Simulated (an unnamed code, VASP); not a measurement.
SiN2O4: VASP beside the unnamed code

Contents of POSCAR:

```
SiN2O4
1.0
    0.0000000000      4.0135740000      4.0135740000
    4.0135740000      0.0000000000      4.0135740000
    4.0135740000      4.0135740000      0.0000000000
N Si O
4 2 8
Direct
    0.6250000000      0.6250000000      0.6250000000
    0.1250000000      0.6250000000      0.6250000000
    0.6250000000      0.6250000000      0.1250000000
    0.6250000000      0.1250000000      0.6250000000
    0.0000000000      0.0000000000      0.0000000000
    0.2500000000      0.2500000000      0.2500000000
    0.3658000000      0.3658000000      0.3658000000
    0.3474000000      0.8842000000      0.8842000000
    0.3658000000      0.3658000000      0.9026000000
    0.8842000000      0.3474000000      0.8842000000
    0.9026000000      0.3658000000      0.3658000000
    0.8842000000      0.8842000000      0.8842000000
    0.3658000000      0.9026000000      0.3658000000
    0.8842000000      0.8842000000      0.3474000000
```

The input INCAR.step1:

```
SYSTEM = SiN2O4
PREC     = Accurate       ! precision mode
ENCUT    = 660            ! plane-wave cutoff, eV
ISMEAR   = -1             ! smearing method
SIGMA    = 0.1            ! smearing width, eV
LREAL    = .FALSE.        ! projectors in reciprocal space
LASPH    = .TRUE.         ! aspherical terms in the spheres
NELM     = 120            ! most SCF steps
NBANDS   = 51             ! bands
GGA      = PE             ! functional
ALGO     = Normal         ! electronic algorithm
EDIFF    = 1E-5           ! SCF threshold, eV
LWAVE    = .TRUE.         ! write WAVECAR
LCHARG   = .FALSE.        ! write CHGCAR
GGA_COMPAT= .FALSE.
```

Contents of INCAR.step2:

```
SYSTEM = SiN2O4
PREC     = Accurate       ! precision mode
ENCUT    = 660            ! plane-wave cutoff, eV
EDIFF    = 1E-6           ! SCF threshold, eV
ISMEAR   = -1             ! smearing method
SIGMA    = 0.1            ! smearing width, eV
LREAL    = .FALSE.        ! projectors in reciprocal space
LASPH    = .TRUE.         ! aspherical terms in the spheres
NELM     = 120            ! most SCF steps
ALGO     = Normal         ! electronic algorithm
ISIF     = 2              ! what is computed and relaxed
LWAVE    = .FALSE.        ! write WAVECAR
LCHARG   = .FALSE.        ! write CHGCAR
METAGGA  = R2SCAN         ! meta-GGA
LMIXTAU  = .TRUE.       
NBANDS   = 51             ! bands
ISTART   = 1            
GGA_COMPAT= .FALSE.
```

KPOINTS

```
Automatic mesh
0
G
  7 7 7
  0 0 0
```

Input for the unnamed code:

```yaml
crystal:
  lattice:
    - [0.0, 4.013574, 4.013574]
    - [4.013574, 0.0, 4.013574]
    - [4.013574, 4.013574, 0.0]
  atoms:
    - { symbol: "N", position: [0.625, 0.625, 0.625] }
    - { symbol: "N", position: [0.125, 0.625, 0.625] }
    - { symbol: "N", position: [0.625, 0.625, 0.125] }
    - { symbol: "N", position: [0.625, 0.125, 0.625] }
    - { symbol: Si, position: [0.0, 0.0, 0.0] }
    - { symbol: Si, position: [0.25, 0.25, 0.25] }
    - { symbol: O, position: [0.3658, 0.3658, 0.3658] }
    - { symbol: O, position: [0.3474, 0.8842, 0.8842] }
    - { symbol: O, position: [0.3658, 0.3658, 0.9026] }
    - { symbol: O, position: [0.8842, 0.3474, 0.8842] }
    - { symbol: O, position: [0.9026, 0.3658, 0.3658] }
    - { symbol: O, position: [0.8842, 0.8842, 0.8842] }
    - { symbol: O, position: [0.3658, 0.9026, 0.3658] }
    - { symbol: O, position: [0.8842, 0.8842, 0.3474] }
  symmetry: { tolerance: 0.0003 }
kpoints:
  mp_grid: { grid: [7, 7, 7], shift: [0, 0, 0] }
  band_path:
    path:
      - [0.0, 0.0, 0.0]
      - [0.5, 0.0, 0.5]
      - [0.625, 0.25, 0.625]
      - [0.375, 0.375, 0.75]
      - [0.0, 0.0, 0.0]
      - [0.5, 0.5, 0.5]
      - [0.5, 0.25, 0.75]
      - [0.5, 0.0, 0.5]
    npoints: 8
magnetization:
  spin_polarized: false
scf:
  occupations: { method: fermi_dirac }
  lower_state_search: "off"
  max_iter: 200
hamiltonian:
  pseudopotentials: { kind: paw }
  xc: r2scan
basis:
  ecutwfc: 500
  fft_grid_basis: typed
output:
  forces: true
  stress: true
  eigenvalues: true
  bader: true
  populations: true
  elf: true
  write_potential: true
  volumetric_format: npy
  dos:
    e_range: [-12, 8]
    de: 0.05
    projected: { site_lists: { "N": ["N"], O: [O], Si: [Si] } }
checkpoint:
  read: saved_state
```

Alike in both runs: task single point; functional r2SCAN; k mesh 7 × 7 × 7; no spin polarisation.

|  | VASP | unnamed code |
| --- | --- | --- |
| version | VASP 6.6.1 | unnamed code |
| potentials or method | VASP PAW PBE potentials, release 64 (N, Si, O) | PAW plane waves |
| plane-wave cutoff (eV) | 660 | 500 |
| occupations | fermi-dirac, width 0.1 eV | fermi-dirac |
| valence electrons in the cell | 76 | 76 |

VASP gave:

- pressure (GPa): 1.8
- rms of the force components (eV/Å): 1.023

Problem. Estimate the unnamed code's values.

Solution. Pressure (GPa): 2.1; rms of the force components (eV/Å): 0.981.

VASP's potentials were made for PBE, not for r2SCAN. Atom by atom the forces differ by 0.042 eV/Å (rms over components).
